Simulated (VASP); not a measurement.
# SrCl2 (Fm-3m) in VASP: a series of runs

SrCl2 is run at these levels: r2SCAN; tasks: relaxation of the atoms.

Program: VASP 6.6.1. These are calculated values, not measurements. Logs are shortened: lines on timing, memory, paths and dates and some standing lists are left out, and cuts for length are marked.

## 1. The cell of the first run

It takes space group Fm-3m (No. 225, cubic). Conventional cell: a = 7.132 Å, b = 7.132 Å, c = 7.132 Å, α = 90.00°, β = 90.00°, γ = 90.00°. Sr (site symmetry m-3m) has 8 Cl at 3.09 Å within 4.1 Å. Cl (site symmetry -43m) has 4 Sr at 3.09 Å and 6 Cl at 3.57 Å within 4.1 Å.

## 2. Relaxation of the atoms, r2SCAN

File POSCAR:

```
SrCl2
1.0
    0.0000000000      3.5661143800      3.5661143800
    3.5661143800      0.0000000000      3.5661143800
    3.5661143800      3.5661143800      0.0000000000
Sr Cl
1 2
Direct
    0.0000000000      0.0000000000      0.0000000000
    0.2500000000      0.2500000000      0.2500000000
    0.7500000000      0.7500000000      0.7500000000
```

File INCAR.step1:

```
SYSTEM = SrCl2
ALGO = Normal
EDIFF = 1E-4
ENCUT = 520
GGA = PE
ISMEAR = -1
LASPH = .TRUE.
LCHARG = .FALSE.
LREAL = .FALSE.
LWAVE = .TRUE.
NELM = 80
PREC = Accurate
SIGMA = 0.02
```

File INCAR.step2:

```
SYSTEM = SrCl2
ALGO = Normal
EDIFF = 1E-6
EDIFFG = -0.01
ENCUT = 520
IBRION = 2
ISIF = 2
ISMEAR = -1
ISTART = 1
LASPH = .TRUE.
LCHARG = .FALSE.
LMIXTAU = .TRUE.
LREAL = .FALSE.
LWAVE = .FALSE.
METAGGA = R2SCAN
NELM = 80
NSW = 50
PREC = Accurate
SIGMA = 0.02
```

File KPOINTS:

```
k-points
0
G
  8 8 8
  0 0 0
```

Potentials or basis: VASP PAW PBE potentials, release 64 (Sr_sv, Cl).

Command:

```
$ cat potpaw_PBE.64/Sr_sv/POTCAR potpaw_PBE.64/Cl/POTCAR > POTCAR
$ cp INCAR.step1 INCAR
$ mpirun -np 1 vasp_std > vasp.out
$ cp INCAR.step2 INCAR
$ mpirun -np 1 vasp_std > vasp.out
```

OUTCAR:

```text
SYSTEM = SrCl2
   EDIFF = 1E-6
   EDIFFG = -0.01
   ENCUT = 520
   IBRION = 2
   ISIF = 2
   ISMEAR = -1
   ISTART = 1
   LASPH = .TRUE.
   LREAL = .FALSE.
   METAGGA = R2SCAN
   NELM = 80
   NSW = 50
   PREC = Accurate

 ion  position               nearest neighbor table
   1  0.000  0.000  0.000-   3 3.09   3 3.09   3 3.09   2 3.09   3 3.09   2 3.09   2 3.09   2 3.09

   2  0.250  0.250  0.250-   1 3.09   1 3.09   1 3.09   1 3.09
   3  0.750  0.750  0.750-   1 3.09   1 3.09   1 3.09   1 3.09

  LATTYP: Found a face centered cubic cell.
 ALAT       =     7.1322287600

  Lattice vectors:

 A1 = (   0.0000000000,   3.5661143800,   3.5661143800)
 A2 = (   3.5661143800,   0.0000000000,   3.5661143800)
 A3 = (   3.5661143800,   3.5661143800,   0.0000000000)

Analysis of symmetry for initial positions (statically):
=====================================================================
 Subroutine PRICEL returns:
 Original cell was already a primitive cell.

 Routine SETGRP: Setting up the symmetry group for a
 face centered cubic supercell.

 Subroutine GETGRP returns: Found 48 space group operations
 (whereof 48 operations were pure point group operations)
 out of a pool of 48 trial point group operations.

The static configuration has the point symmetry O_h .

Analysis of symmetry for dynamics (positions and initial velocities):
=====================================================================
 Subroutine PRICEL returns:
 Original cell was already a primitive cell.

 Routine SETGRP: Setting up the symmetry group for a
 face centered cubic supercell.

 Subroutine GETGRP returns: Found 48 space group operations
 (whereof 48 operations were pure point group operations)
 out of a pool of 48 trial point group operations.

The dynamic configuration has the point symmetry O_h .

 Subroutine INISYM returns: Found 48 space group operations
 (whereof 48 operations are pure point group operations),
 and found     1 'primitive' translations

----------------------------------------------------------------------------------------

                                     Primitive cell

  volume of cell :      90.7018

  direct lattice vectors                    reciprocal lattice vectors
     0.000000000  3.566114380  3.566114380    -0.140208627  0.140208627  0.140208627
     3.566114380  0.000000000  3.566114380     0.140208627 -0.140208627  0.140208627
     3.566114380  3.566114380  0.000000000     0.140208627  0.140208627 -0.140208627

  length of vectors
     5.043247321  5.043247321  5.043247321     0.242848465  0.242848465  0.242848465

  position of ions in fractional coordinates (direct lattice)
     0.000000000  0.000000000  0.000000000
     0.250000000  0.250000000  0.250000000
     0.750000000  0.750000000  0.750000000

  ion indices of the primitive-cell ions
   primitive index   ion index
                 1           1
                 2           2
                 3           3

----------------------------------------------------------------------------------------

 KPOINTS: k-points

Automatic generation of k-mesh.
 Grid dimensions read from file:
 generate k-points for:    8    8    8

 Generating k-lattice:

  Cartesian coordinates                     Fractional coordinates (reciprocal lattice)
    -0.017526078  0.017526078  0.017526078     0.125000000  0.000000000  0.000000000
     0.017526078 -0.017526078  0.017526078     0.000000000  0.125000000  0.000000000
     0.017526078  0.017526078 -0.017526078     0.000000000  0.000000000  0.125000000

  Length of vectors
     0.030356058  0.030356058  0.030356058

  Shift w.r.t. Gamma in fractional coordinates (k-lattice)
     0.000000000  0.000000000  0.000000000

 Subroutine IBZKPT returns following result:
 ===========================================

 Found     29 irreducible k-points:

 Following reciprocal coordinates:
            Coordinates               Weight
  0.000000  0.000000  0.000000      1.000000
  0.125000  0.000000  0.000000      8.000000
  0.250000  0.000000  0.000000      8.000000
  0.375000  0.000000  0.000000      8.000000
  0.500000  0.000000  0.000000      4.000000
  0.125000  0.125000  0.000000      6.000000
[... 16 lines left out ...]
  0.500000  0.250000  0.125000     48.000000
 -0.375000  0.250000  0.125000     24.000000
 [... further k-points ...]
   k-points           NKPTS =     29   k-points in BZ     NKDIM =     29   number of bands    NBANDS=     16
   number of dos      NEDOS =    301   number of ions     NIONS =      3
   total plane-waves  NPLWV =  64000
   dimension x,y,z NGX =    40 NGY =   40 NGZ =   40
   dimension x,y,z NGXF=    80 NGYF=   80 NGZF=   80
   ions per type =               1   2
   NGX,Y,Z   is equivalent  to a cutoff of  13.19, 13.19, 13.19 a.u.
   NGXF,Y,Z  is equivalent  to a cutoff of  26.37, 26.37, 26.37 a.u.
 SYSTEM =  SrCl2
   PREC   = accura    normal or accurate (medium, high low for compatibility)
   ISTART =      1    job   : 0-new  1-cont  2-samecut
   ICHARG =      0    charge: 1-file 2-atom 10-const
   ISPIN  =      1    spin polarized calculation?
   LNONCOLLINEAR =      F non collinear calculations
   LSORBIT =      F    spin-orbit coupling
   LASPH  =      T    aspherical Exc in radial PAW
   ENCUT  =  520.0 eV  38.22 Ry    6.18 a.u.   9.38  9.38  9.38*2*pi/ulx,y,z
   NELM   =     80;   NELMIN=  2; NELMDL=  0     # of ELM steps
   EDIFF  = 0.1E-05   stopping-criterion for ELM
   LREAL  =      F    real-space projection
   EDIFFG = -.1E-01   stopping-criterion for IOM
   NSW    =     50    number of steps for IOM
   IBRION =      2    ionic relax: 0-MD 1-quasi-New 2-CG
   NFREE  =      1    steps in history (QN), initial steepest desc. (CG)
   ISIF   =      2    stress and relaxation
   ISYM   =      2    0-nonsym 1-usesym 2-fastsym
   POTIM  = 0.5000    time-step for ionic-motion
   TEBEG  =    0.0;   TEEND  =   0.0 temperature during run
   PSTRESS=    0.0 pullay stress
   NELECT =      24.0000    total number of electrons
   NUPDOWN=      -1.0000    fix difference up-down
   EMIN   =  10.00;   EMAX   =-10.00  energy-range for DOS
   EFERMI =   0.00;   METHOD = LEGACY
   ISMEAR =    -1;   SIGMA  =   0.02  broadening in eV -4-tet -1-fermi 0-gaus
   EFERMI_NEDOS =   21; number of points for ismear=-14 and -15
   IALGO  =     38    algorithm
   IMIX   =      4    mixing-type and parameters
     AMIX     =   0.40;   BMIX     =  1.00
     AMIX_MAG =   1.60;   BMIX_MAG =  1.00
  volume/ion in A,a.u.               =      30.23       204.03
  Fermi-wavevector in a.u.,A,eV,Ry     =   1.051010  1.986120 15.029281  1.104621
  Thomas-Fermi vector in A             =   2.186036
   LORBIT       =      0    0 simple, 1 ext, 2 COOP (PROOUT), +10 PAW based schemes
   METAGGA = R2SCAN    functional components
   LHFCALC =     F    Hartree Fock is set to
   AEXX    =    0.0000 exact exchange contribution
   IVDW    =     0    specifies the selected vdW correction
   LEPSILON=     F    determine dielectric tensor
   LRPA    =     F    only Hartree local field effects (RPA)
 conjugate gradient relaxation of ions
 non-spin polarized calculation
  energy-cutoff  :      520.00
  volume of cell :       90.70
 maximum number of plane-waves:      2468
 NGX is ok and might be reduce to    40

 number of electron      23.9999997 magnetization

 Free energy of the ion-electron system (eV)
  ---------------------------------------------------
  ext. energy  EPLUGINS =         0.00000000
  ---------------------------------------------------
  free energy    TOTEN  =       -35.66754575 eV

  energy without entropy =      -35.66754575  energy(sigma->0) =      -35.66754575

 E-fermi :  -0.1484     XC(G=0):  -8.4642

 val. band max:       -0.6382455831   @ k =   0.5000   0.5000   0.0000
 cond. band min:       5.0835529249   @ k =   0.0000   0.0000   0.0000
 fundamental gap:      5.7217985081
 Fermi energy:        -0.1483672046

 k-point     1 :       0.0000    0.0000    0.0000
  band No.  band energies     occupation
      1     -34.8164      2.00000
      2     -16.1595      2.00000
      3     -16.1595      2.00000
      4     -16.1595      2.00000
      5     -14.3259      2.00000
      6     -13.5805      2.00000
[... 8 lines left out ...]
     15       6.0593      0.00000
     16       8.8702      0.00000

 k-point     2 :       0.1250    0.0000    0.0000
  band No.  band energies     occupation
      1     -34.8161      2.00000
      2     -16.1951      2.00000
      3     -16.1609      2.00000
      4     -16.1609      2.00000
      5     -14.2574      2.00000
      6     -13.6103      2.00000
[... 8 lines left out ...]
     15       6.1619      0.00000
     16       8.1058      0.00000

 k-point     3 :       0.2500    0.0000    0.0000
  band No.  band energies     occupation
      1     -34.8153      2.00000
      2     -16.2715      2.00000
      3     -16.1643      2.00000
      4     -16.1643      2.00000
      5     -14.1075      2.00000
      6     -13.6731      2.00000
[... 8 lines left out ...]
     15       6.3805      0.00000
     16       7.6680      0.00000

 k-point     4 :       0.3750    0.0000    0.0000
  band No.  band energies     occupation
      1     -34.8146      2.00000
      2     -16.3377      2.00000
      3     -16.1678      2.00000
      4     -16.1678      2.00000
      5     -13.9960      2.00000
      6     -13.7040      2.00000
[... 8 lines left out ...]
     15       6.7412      0.00000
     16       8.0016      0.00000
[... 324 lines left out ...]
 k-point    22 :       0.3750    0.2500    0.1250
  band No.  band energies     occupation
      1     -34.8148      2.00000
      2     -16.3019      2.00000
      3     -16.1901      2.00000
      4     -16.1688      2.00000
      5     -13.9865      2.00000
      6     -13.7255      2.00000
[... 8 lines left out ...]
     15       6.6688      0.00000
     16       7.8909      0.00000

 k-point    23 :       0.5000    0.2500    0.1250
  band No.  band energies     occupation
      1     -34.8142      2.00000
      2     -16.3271      2.00000
      3     -16.2208      2.00000
      4     -16.1726      2.00000
      5     -13.8902      2.00000
      6     -13.7516      2.00000
[... 8 lines left out ...]
     15       7.0920      0.00000
     16       7.6882      0.00000

 k-point    24 :      -0.3750    0.2500    0.1250
  band No.  band energies     occupation
      1     -34.8139      2.00000
      2     -16.3331      2.00000
      3     -16.2369      2.00000
      4     -16.1743      2.00000
      5     -13.8745      2.00000
      6     -13.7383      2.00000
[... 8 lines left out ...]
     15       7.2706      0.00000
     16       7.5422      0.00000

 [... further k-points ...]

------------------------ aborting loop because EDIFF is reached ----------------------------------------

  FORCE on cell =-STRESS in cart. coord.  units (eV):
  Direction    XX          YY          ZZ          XY          YZ          ZX
  --------------------------------------------------------------------------------------
  -------------------------------------------------------------------------------------
  Total       -1.0748446     -1.0748446     -1.0748446     -0.0000000      0.0000000     -0.0000000
  in kB      -18.9863048    -18.9863048    -18.9863048     -0.0000000      0.0000000     -0.0000000
  external PRESSURE =     -18.9863048 kB  Pullay stress =       0.0000000 kB

 VOLUME and BASIS-vectors are now :
 -----------------------------------------------------------------------------
  energy-cutoff  :      520.00
  volume of cell :       90.70
      direct lattice vectors                 reciprocal lattice vectors
     0.000000000  3.566114380  3.566114380    -0.140208627  0.140208627  0.140208627
     3.566114380  0.000000000  3.566114380     0.140208627 -0.140208627  0.140208627
     3.566114380  3.566114380  0.000000000     0.140208627  0.140208627 -0.140208627

 POSITION                                       TOTAL-FORCE (eV/Angst)
 -----------------------------------------------------------------------------------
      0.00000      0.00000      0.00000         0.000000      0.000000      0.000000
      1.78306      1.78306      1.78306        -0.000000     -0.000000     -0.000000
      5.34917      5.34917      5.34917         0.000000     -0.000000      0.000000
 -----------------------------------------------------------------------------------
    total drift:                               -0.000000     -0.000000      0.000000

  FREE ENERGIE OF THE ION-ELECTRON SYSTEM (eV)
  ---------------------------------------------------
  free  energy   TOTEN  =       -35.6675457456 eV

  energy  without entropy=      -35.6675457456  energy(sigma->0) =      -35.66754575

 reached required accuracy - stopping structural energy minimisation
```

Run time: 3.5 min. Hardware: 1 thread of Intel Xeon 8259CL, shared host; peak memory 0.27 GiB.

Results:

```
Free energy             : -35.6675 eV
Pressure after relaxing : -1.9 GPa
Band gap on the k mesh  : 5.72 eV (least direct gap 6.01 eV)
```

Final structure:
```cif
data_structure
_symmetry_space_group_name_H-M 'P 1'
_symmetry_Int_Tables_number 1
_cell_length_a 5.0432
_cell_length_b 5.0432
_cell_length_c 5.0432
_cell_angle_alpha 60.000
_cell_angle_beta 60.000
_cell_angle_gamma 60.000
_cell_volume 90.70
loop_
_atom_site_label
_atom_site_type_symbol
_atom_site_fract_x
_atom_site_fract_y
_atom_site_fract_z
_atom_site_occupancy
Sr1 Sr 0.00000 0.00000 0.00000 1
Cl1 Cl 0.25000 0.25000 0.25000 1
Cl2 Cl 0.75000 0.75000 0.75000 1
```

Caveat: the relaxation stopped at its first step, so nothing moved; the PAW data sets were made with another functional, which shifts forces and pressure a little. r2SCAN opens gaps a little over a GGA but as a rule still falls short of measured ones.

## 3. Relaxation of the atoms, r2SCAN

This run uses another cell than the first one, of 27.38 Å³/atom.

File POSCAR:

```
SrCl2
1.0
    0.0000000000      3.4502486200      3.4502486200
    3.4502486200      0.0000000000      3.4502486200
    3.4502486200      3.4502486200      0.0000000000
Sr Cl
1 2
Direct
    0.0000000000      0.0000000000      0.0000000000
    0.2500000000      0.2500000000      0.2500000000
    0.7500000000      0.7500000000      0.7500000000
```

File INCAR.step1:

```
PREC = Accurate
ENCUT = 520
ISMEAR = -1
SIGMA = 0.02
LREAL = False
LASPH = True
NELM = 100
GGA = PE
ALGO = Normal
EDIFF = 1E-4
LWAVE = True
LCHARG = False
```

File INCAR.step2:

```
PREC = Accurate
ENCUT = 520
EDIFF = 1E-7
ISMEAR = -1
SIGMA = 0.02
LREAL = False
LASPH = True
NELM = 100
ALGO = Normal
ISIF = 2
LWAVE = False
LCHARG = False
METAGGA = R2SCAN
LMIXTAU = True
IBRION = 2
NSW = 50
EDIFFG = -0.01
ISTART = 1
```

File KPOINTS:

```
regular mesh
0
Gamma
  8 8 8
```

Potentials or basis: VASP PAW PBE potentials, release 64 (Sr_sv, Cl).

Command:

```
$ cat potpaw_PBE.64/Sr_sv/POTCAR potpaw_PBE.64/Cl/POTCAR > POTCAR
$ cp INCAR.step1 INCAR
$ mpirun -np 1 vasp_std > vasp.out
$ cp INCAR.step2 INCAR
$ mpirun -np 1 vasp_std > vasp.out
```

It took 5.2 min on 1 thread of AMD EPYC 7R13, shared host; peak memory 0.2 GiB.

It converged, with:

- Free energy: -35.6772 eV
- Pressure after relaxing: 1.7 GPa
- Band gap on the k mesh: 5.97 eV

Final structure:
```yaml
crystal:
  lattice:
    - [0.00000, 3.45025, 3.45025]
    - [3.45025, 0.00000, 3.45025]
    - [3.45025, 3.45025, 0.00000]
  atoms:
    - { symbol: Sr, position: [0.00000, 0.00000, 0.00000] }
    - { symbol: Cl, position: [0.25000, 0.25000, 0.25000] }
    - { symbol: Cl, position: [0.75000, 0.75000, 0.75000] }
```

Levels at points of the mesh, in eV from the valence-band top:
| k point | band 9 | band 10 | band 11 | band 12 | band 13 | band 14 | band 15 | band 16 |
| --- | --- | --- | --- | --- | --- | --- | --- | --- |
| (0.00, 0.00, 0.00) | -2.27 | -0.36 | -0.36 | -0.36 | 6.09 | 6.67 | 6.67 | 9.68 |
| (0.50, 0.00, 0.00) | -1.55 | -1.41 | -1.11 | -1.11 | 7.32 | 7.32 | 8.27 | 8.37 |
| (0.50, 0.50, 0.00) | -2.00 | -0.43 | -0.43 | 0.00 | 5.97 | 7.88 | 8.30 | 8.80 |

Caveat: the relaxation stopped at its first step, so nothing moved; the PAW data sets were made with another functional, which shifts forces and pressure a little. r2SCAN opens gaps a little over a GGA but as a rule still falls short of measured ones.

(Continued in part 2 of 2.)
